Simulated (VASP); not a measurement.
Set up this calculation in VASP 6.6.1, as the native input.

- Task: single point
- Functional: PBE
- Dispersion: D3(BJ)
- Potentials or basis: VASP PAW PBE potentials, release 64 (O)
- Cutoff: 520 eV
- k mesh: 1 × 1 × 1
- Occupations: fermi-dirac, width 0.02 eV
- Spin: collinear spin, ferromagnetic start
- Starting moments: [0.56, 0.56, 0.56, 0.56, 0.56, 0.56, 0.56, 0.56, 0.56, 0.56, 0.56, 0.56, 0.56, 0.56, 0.56, 0.56, 0.56, 0.56, 0.56, 0.56] μB
- Dipole correction: no
- Further INCAR settings: LREAL = Auto; ALGO = Normal; EDIFF = 1e-06; NBANDS = 80

The structure of O lies in POSCAR:

```
O
1.0
    8.0259570000      0.0000000000      0.0000000000
    0.0000000000      8.0259570000      0.0000000000
    0.0000000000      0.0000000000      8.0259570000
O
20
Direct
    0.5772021953      0.7154162426      0.8404729804
    0.5736387573      0.7275394075      0.6915063213
    0.9962674856      0.3196129757      0.5427888537
    0.8658032930      0.3411057398      0.4703738134
    0.0282084741      0.7194656039      0.7335075431
    0.1449920552      0.7336695175      0.8281629219
    0.6757574206      0.3237993924     -0.0346002352
    0.6278877397      0.3940215478      0.0929733364
    0.3228400052      0.5754578551      0.2493409820
    0.3488306753      0.5663997452      0.3980335305
    0.0101545523      0.2262907713      1.0706137598
    0.0426242005      0.1872175493      0.9279890236
    0.4116393846      0.0331923034      0.9936135965
    0.3941710627      0.0638677730      0.8448462906
    0.9746625854      0.6698142041      0.2868692170
    0.9137975696      0.6314760969      0.1544488713
    0.6022833165      0.9672740584      0.3764037111
    0.7020471204      0.9814655125      0.2623986149
    0.2334425664      0.9651808501      0.4542137467
    0.3102558362      1.0952712555      0.4198253243
```

These files were run (other wordings do the same):

INCAR

```
SYSTEM = O
ALGO     = Normal         ! electronic algorithm
EDIFF    = 1E-6           ! SCF threshold, eV
ENCUT    = 520            ! plane-wave cutoff, eV
GGA      = PE             ! functional
ISIF     = 2              ! what is computed and relaxed
ISMEAR   = -1             ! smearing method
ISPIN    = 2              ! spin polarisation
IVDW     = 12             ! dispersion correction
LASPH    = .True.         ! aspherical terms in the spheres
LCHARG   = .False.        ! write CHGCAR
LORBIT   = 11             ! projections on sites
LREAL    = Auto         
LWAVE    = .False.        ! write WAVECAR
MAGMOM   = 0.56 0.56 0.56 0.56 0.56 0.56 0.56 0.56 0.56 0.56 0.56 0.56 0.56 0.56 0.56 0.56 0.56 0.56 0.56 0.56 ! initial moments
NBANDS   = 80             ! bands
NELM     = 150            ! most SCF steps
PREC     = Accurate       ! precision mode
SIGMA    = 0.02           ! smearing width, eV
```

KPOINTS

```
k-points
0
Gamma
  1 1 1
  0 0 0
```

Potentials or basis: VASP PAW PBE potentials, release 64 (O).

Run with:

```console
$ cat potpaw_PBE.64/O/POTCAR > POTCAR
$ mpirun -np 1 vasp_gam > vasp.out
```

Results of the run:

| Item | Value |
| --- | --- |
| Pressure | 1.3 GPa |
| Largest force | 2.713 eV/Å |
| Net moment | 20.00 μB per cell |
| Site moments | O +0.80, +0.81, +0.82 (each value once) μB |
| Valence electrons inside the program's atomic spheres | O 4.94, 4.92, 4.89, 4.90, 4.91, 4.87 (each value once) |
| Dispersion energy per atom | -0.028 eV |

Caveat: the k points lie up to 0.78 Å⁻¹ apart; the standard files for N, O and F lose accuracy on very short bonds.

It took 2.1 min on 1 thread of Intel(R) Xeon(R) Platinum 8259CL CPU @ 2.50GHz (Skylake/Cascade Lake) (shared host), peak memory 0.59 GiB.
